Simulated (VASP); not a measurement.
# MoSe3 (P-62m) in VASP: notebook

The runs below take MoSe3 through relaxation of cell and atoms, with PBE.

All numbers are computed with VASP 6.6.1; they aren't measurements. Logs are shortened: lines on timing, memory, paths and dates and some standing lists are left out, and cuts for length are marked.

### 1 The cell of the first run

It takes space group P-62m (No. 189, hexagonal). The conventional cell has a = 6.559 Å, b = 6.559 Å, c = 3.020 Å, α = 90.00°, β = 90.00°, γ = 120.00°. Mo (site symmetry -62m) has 6 Se at 2.50 Å and 2 Mo at 3.02 Å within 3.3 Å. Se (site symmetry m2m) has 2 Mo at 2.50 Å and 2 Se at 3.02 Å within 3.3 Å.

The cell was generated, and may not be a known phase.

### 2 Relaxation of cell and atoms, PBE

INCAR reads:

```
SYSTEM = MoSe3
ALGO     = Normal         ! electronic algorithm
EDIFF    = 1E-6           ! SCF threshold, eV
EDIFFG   = -0.01          ! ionic threshold
ENCUT    = 600            ! plane-wave cutoff, eV
GGA      = PE             ! functional
IBRION   = 2              ! ionic algorithm
ISIF     = 3              ! what is computed and relaxed
ISMEAR   = 0              ! smearing method
LASPH    = .TRUE.         ! aspherical terms in the spheres
LCHARG   = .FALSE.        ! write CHGCAR
LREAL    = .FALSE.        ! projectors in reciprocal space
LWAVE    = .FALSE.        ! write WAVECAR
NELM     = 80             ! most SCF steps
NSW      = 100            ! ionic steps
PREC     = Accurate       ! precision mode
SIGMA    = 0.1            ! smearing width, eV
```

KPOINTS reads:

```
k-points
0
G
  6 6 12
  0 0 0
```

POSCAR reads:

```
MoSe3
1.0
    6.5586272170      0.0000000000      0.0000000000
   -3.2793136085      5.6799377839      0.0000000000
    0.0000000000      0.0000000000      3.0202568674
Mo Se
1 3
Direct
    0.0000000000      0.0000000000      0.0000000000
    0.3044812197      0.0000000000      0.5000000000
    0.0000000000      0.3044812197      0.5000000000
    0.6955187803      0.6955187803      0.5000000000
```

Potentials or basis: VASP PAW PBE potentials, release 64 (Mo_sv, Se).

Started as:

```
cat potpaw_PBE.64/Mo_sv/POTCAR potpaw_PBE.64/Se/POTCAR > POTCAR
mpirun -np 1 vasp_std > vasp.out
```

OUTCAR:

```text
SYSTEM = MoSe3
   EDIFF = 1E-6
   EDIFFG = -0.01
   ENCUT = 600
   GGA = PE
   IBRION = 2
   ISIF = 3
   ISMEAR = 0
   LASPH = .TRUE.
   LREAL = .FALSE.
   NELM = 80
   NSW = 100
   PREC = Accurate

 ion  position               nearest neighbor table
   1  0.000  0.000  0.000-   2 2.50   2 2.50   4 2.50   3 2.50   3 2.50   4 2.50
   2  0.304  0.000  0.500-   1 2.50   1 2.50
   3  0.000  0.304  0.500-   1 2.50   1 2.50
   4  0.696  0.696  0.500-   1 2.50   1 2.50

  LATTYP: Found a hexagonal cell.
 ALAT       =     6.5586272170
 C/A-ratio  =     0.4605013774

  Lattice vectors:

 A1 = (   6.5586272170,   0.0000000000,   0.0000000000)
 A2 = (  -3.2793136085,   5.6799377839,   0.0000000000)
 A3 = (   0.0000000000,   0.0000000000,   3.0202568674)

Analysis of symmetry for initial positions (statically):
=====================================================================
 Subroutine PRICEL returns:
 Original cell was already a primitive cell.

 Routine SETGRP: Setting up the symmetry group for a
 hexagonal supercell.

 Subroutine GETGRP returns: Found 12 space group operations
 (whereof 12 operations were pure point group operations)
 out of a pool of 24 trial point group operations.

The static configuration has the point symmetry D_3h.

Analysis of symmetry for dynamics (positions and initial velocities):
=====================================================================
 Subroutine PRICEL returns:
 Original cell was already a primitive cell.

 Routine SETGRP: Setting up the symmetry group for a
 hexagonal supercell.

 Subroutine GETGRP returns: Found 12 space group operations
 (whereof 12 operations were pure point group operations)
 out of a pool of 24 trial point group operations.

The dynamic configuration has the point symmetry D_3h.

 Subroutine INISYM returns: Found 12 space group operations
 (whereof 12 operations are pure point group operations),
 and found     1 'primitive' translations

----------------------------------------------------------------------------------------

                                     Primitive cell

  volume of cell :     112.5124

  direct lattice vectors                    reciprocal lattice vectors
     6.558627217  0.000000000  0.000000000     0.152470931  0.088029133  0.000000000
    -3.279313608  5.679937784  0.000000000     0.000000000  0.176058266  0.000000000
[... 106 lines left out ...]
   IALGO  =     38    algorithm
   IMIX   =      4    mixing-type and parameters
     AMIX     =   0.40;   BMIX     =  1.00
     AMIX_MAG =   1.60;   BMIX_MAG =  1.00
  volume/ion in A,a.u.               =      28.13       189.82
  Fermi-wavevector in a.u.,A,eV,Ry     =   1.076609  2.034496 15.770336  1.159087
  Thomas-Fermi vector in A             =   2.212498
   LORBIT       =      0    0 simple, 1 ext, 2 COOP (PROOUT), +10 PAW based schemes
   GGA     = PE    functional components
   LHFCALC =     F    Hartree Fock is set to
   AEXX    =    0.0000 exact exchange contribution
   IVDW    =     0    specifies the selected vdW correction
   LEPSILON=     F    determine dielectric tensor
   LRPA    =     F    only Hartree local field effects (RPA)
 conjugate gradient relaxation of ions
 non-spin polarized calculation
 Gauss-broadening in eV      SIGMA  =   0.10
  energy-cutoff  :      600.00
  volume of cell :      112.51
 maximum number of plane-waves:      3780
 NGX is ok and might be reduce to    54

--------------------------------------- Ionic step        1  -------------------------------------------

 number of electron      32.0000000 magnetization

 Free energy of the ion-electron system (eV)
  ---------------------------------------------------
  ext. energy  EPLUGINS =         0.00000000
  ---------------------------------------------------
  free energy    TOTEN  =       -22.59205841 eV

  energy without entropy =      -22.58247391  energy(sigma->0) =      -22.58726616

------------------------ aborting loop because EDIFF is reached ----------------------------------------

  FORCE on cell =-STRESS in cart. coord.  units (eV):
  Direction    XX          YY          ZZ          XY          YZ          ZX
  --------------------------------------------------------------------------------------
  -------------------------------------------------------------------------------------
  Total        0.2735891      0.2735891     -0.3379077      0.0000000      0.0000000      0.0000000
  in kB        3.8959107      3.8959107     -4.8118081      0.0000000      0.0000000      0.0000000
  external PRESSURE =       0.9933378 kB  Pullay stress =       0.0000000 kB
[... 95 lines left out ...]
  FREE ENERGIE OF THE ION-ELECTRON SYSTEM (eV)
  ---------------------------------------------------
  free  energy   TOTEN  =       -22.5936808568 eV

  energy  without entropy=      -22.5840022802  energy(sigma->0) =      -22.58884157

[... ionic steps 4 to 11 ...]

--------------------------------------- Ionic step       12  -------------------------------------------

 number of electron      32.0000000 magnetization

------------------------ aborting loop because EDIFF is reached ----------------------------------------
[... 71 lines left out ...]
--------------------------------------- Ionic step       14  -------------------------------------------

 number of electron      32.0000001 magnetization

 Free energy of the ion-electron system (eV)
  ---------------------------------------------------
  ext. energy  EPLUGINS =         0.00000000
  ---------------------------------------------------
  free energy    TOTEN  =       -22.59595111 eV

  energy without entropy =      -22.58553529  energy(sigma->0) =      -22.59074320

 E-fermi :   2.6338     XC(G=0):  -8.5651

 val. band max:        2.6241904626   @ k =   0.5000  -0.0000   0.4167
 cond. band min:       2.6347392917   @ k =   0.3333  -0.0000   0.5000
 fundamental gap:      0.0105488291
 Fermi energy:         2.6337502386

 k-point     1 :       0.0000    0.0000    0.0000
  band No.  band energies     occupation
      1     -58.9647      2.00000
      2     -33.1053      2.00000
      3     -33.1053      2.00000
      4     -32.8373      2.00000
      5     -11.4182      2.00000
      6     -10.4537      2.00000
[... 541 lines left out ...]
     19       4.2339      0.00000
     20       4.9443      0.00000

 [... further k-points ...]
[... 5 lines left out ...]
  --------------------------------------------------------------------------------------
  -------------------------------------------------------------------------------------
  Total        0.0290868      0.0290868      0.0012693      0.0000000      0.0000000      0.0000000
  in kB        0.4000592      0.4000592      0.0174574      0.0000000      0.0000000      0.0000000
  external PRESSURE =       0.2725253 kB  Pullay stress =       0.0000000 kB
[... 19 lines left out ...]
  FREE ENERGIE OF THE ION-ELECTRON SYSTEM (eV)
  ---------------------------------------------------
  free  energy   TOTEN  =       -22.5959511052 eV

  energy  without entropy=      -22.5855352910  energy(sigma->0) =      -22.59074320

 reached required accuracy - stopping structural energy minimisation
```

OSZICAR:

```text
N       E                     dE             d eps       ncg     rms          rms(c)
DAV:   1     0.245024901439E+03    0.24502E+03   -0.16178E+04  2080   0.158E+03
DAV:   2    -0.963373071488E+01   -0.25466E+03   -0.24697E+03  2548   0.336E+02
DAV:   3    -0.237574655982E+02   -0.14124E+02   -0.13651E+02  2392   0.721E+01
DAV:   4    -0.240816756857E+02   -0.32421E+00   -0.32186E+00  2560   0.100E+01
[... 115 lines left out ...]
DAV:   2    -0.225972064438E+02   -0.54255E-03   -0.63744E-03  2176   0.635E-01    0.247E-01
DAV:   3    -0.225959900172E+02    0.12164E-02   -0.24262E-03  2356   0.347E-01    0.348E-02
DAV:   4    -0.225959531319E+02    0.36885E-04   -0.23856E-04  2024   0.994E-02    0.130E-02
DAV:   5    -0.225959520734E+02    0.10585E-05   -0.12519E-05  2544   0.230E-02    0.116E-02
DAV:   6    -0.225959511052E+02    0.96825E-06   -0.12037E-06  1340   0.881E-03
  14 F= -.22595951E+02 E0= -.22590743E+02  d E =-.425885E-04
```

CONTCAR:

```text
MoSe3
   1.00000000000000
     6.6877899102236782    0.0000000000000000    0.0000000000000000
    -3.3438949551118391    5.7917959574544655   -0.0000000000000000
     0.0000000000000000    0.0000000000000000    3.0073635088473210
  Mo              Se
     1     3
Direct
     1.0000000000000000    0.0000000000000000    1.0000000000000000
     0.2994925573362081    0.0000000000000000    0.5000000000000000
     0.0000000000000001    0.2994925573362083    0.5000000000000000
     0.7005074426637918    0.7005074426637915    0.5000000000000000

  0.00000000E+00  0.00000000E+00  0.00000000E+00
  0.00000000E+00  0.00000000E+00  0.00000000E+00
  0.00000000E+00  0.00000000E+00  0.00000000E+00
  0.00000000E+00  0.00000000E+00  0.00000000E+00
```

It took 7.8 min on 1 thread of Intel Xeon 6975P-C (Granite Rapids), shared host; peak memory 0.35 GiB.

Results:

```yaml
Free_energy: -22.5960 eV
Relaxed_volume: 29.12 Å³/atom
Relaxed_cell: a = 6.688 Å, b = 6.688 Å, c = 3.007 Å, α = 90.00°, β = 90.00°, γ = 120.00°
Space_group_after_relaxing_to_0.1_Å: P-62m (No. 189)
Energy_gained_by_relaxing: 1.0 meV/atom
Ionic_steps: 14
Pressure_after_relaxing: 0.0 GPa
Largest_force_after_relaxing: 0.007 eV/Å
Band_gap_on_the_k_mesh: zero (bands 16 and 17 overlap by 0.19 eV)
```

Forces on the atoms (eV/Å):
```
Mo   0.000  0.000  0.000
Se   0.007  0.000  0.000
Se  -0.004  0.006  0.000
Se  -0.004 -0.006  0.000
```

The path:
```
step  energy change (eV)  largest force (eV/Å)  pressure (GPa)  volume (Å³)
   1              0.0000                0.0441            0.10       112.51
   2             -0.0016                0.0513           -0.05       112.79
   3             -0.0016                0.0445           -0.03       112.77
   4             -0.0018                0.0119            0.16       112.71
   5             -0.0018                0.0140            0.12       112.71
   6             -0.0020                0.0139            0.12       112.89
   7             -0.0022                0.0133            0.11       113.09
   8             -0.0026                0.0120            0.07       113.49
   9             -0.0031                0.0090            0.00       114.29
  10             -0.0036                0.0026           -0.09       115.89
  11             -0.0037                0.0056           -0.03       116.06
  12             -0.0038                0.0275            0.11       116.51
  13             -0.0039                0.0195            0.06       116.36
  14             -0.0039                0.0073            0.03       116.49
```

Final structure:
```xyz
4
Lattice="6.6878 0.0000 0.0000 -3.3439 5.7918 0.0000 0.0000 0.0000 3.0074" Properties=species:S:1:pos:R:3 pbc="T T T"
Mo    6.6878    0.0000    3.0074
Se    2.0029    0.0000    1.5037
Se   -1.0015    1.7346    1.5037
Se    2.3424    4.0572    1.5037
```

### 3 Relaxation of cell and atoms, PBE

This run uses another cell than the first one, of 29.13 Å³/atom.

INCAR reads:

```
  PREC = Accurate
  ENCUT = 600
  EDIFF = 1E-6
  ISMEAR = 0
  SIGMA = 0.1
  LREAL = False
  LASPH = True
  NELM = 100
  ALGO = Normal
  ISIF = 3
  LWAVE = False
  LCHARG = False
  GGA = PE
  IBRION = 2
  NSW = 80
  EDIFFG = -0.001
```

KPOINTS reads:

```
Automatic mesh
0
Gamma
  6 6 12
```

POSCAR reads:

```
MoSe3
1.0
    6.6906103689      0.0000000000      0.0000000000
   -3.3453051845      5.7942385463      0.0000000000
    0.0000000000      0.0000000000      3.0055611715
Mo Se
1 3
Direct
    0.0000000000      0.0000000000      0.0000000000
    0.2992033493      0.0000000000      0.5000000000
    0.0000000000      0.2992033493      0.5000000000
    0.7007966507      0.7007966507      0.5000000000
```

Potentials or basis: VASP PAW PBE potentials, release 64 (Mo_sv, Se).

Started as:

```
cat potpaw_PBE.64/Mo_sv/POTCAR potpaw_PBE.64/Se/POTCAR > POTCAR
mpirun -np 1 vasp_std > vasp.out
```

It took 5.8 min on 1 thread of Intel Xeon 6975P-C (Granite Rapids), shared host; peak memory 0.35 GiB.

It converged, with:

| Item | Value |
| --- | --- |
| Free energy | -22.5966 eV |
| Relaxed volume | 29.17 Å³/atom |
| Relaxed cell | a = 6.694 Å, b = 6.694 Å, c = 3.007 Å, α = 90.00°, β = 90.00°, γ = 120.00° |
| Space group after relaxing (to 0.1 Å) | P-62m (No. 189) |
| Energy gained by relaxing | 0.0 meV/atom |
| Ionic steps | 19 |
| Pressure after relaxing | 0.0 GPa |
| Band gap on the k mesh | zero (bands 16 and 17 overlap by 0.19 eV) |

Final structure:
```yaml
crystal:
  lattice:
    - [6.69363, 0.00000, 0.00000]
    - [-3.34682, 5.79686, 0.00000]
    - [0.00000, 0.00000, 3.00691]
  atoms:
    - { symbol: Mo, position: [0.00000, 0.00000, 0.00000] }
    - { symbol: Se, position: [0.29931, 0.00000, 0.50000] }
    - { symbol: Se, position: [0.00000, 0.29931, 0.50000] }
    - { symbol: Se, position: [0.70069, 0.70069, 0.50000] }
```

Levels at points of the mesh, in eV from the Fermi level:
```csv
k point,band 12,band 13,band 14,band 15,band 16,band 17,band 18,band 19,band 20
"(0.00, 0.00, 0.00)",-2.48,-2.22,-1.53,-1.46,-1.46,1.39,1.94,1.94,3.88
"(0.50, 0.00, 0.00)",-2.29,-1.57,-1.48,-1.47,-1.28,1.33,1.35,1.49,3.82
"(0.00, 0.00, 0.50)",-4.01,-2.62,-0.61,-0.34,-0.34,0.15,0.15,1.88,3.66
"(0.50, 0.00, 0.50)",-3.83,-2.52,-1.11,-0.76,-0.18,0.05,0.13,1.93,3.61
```
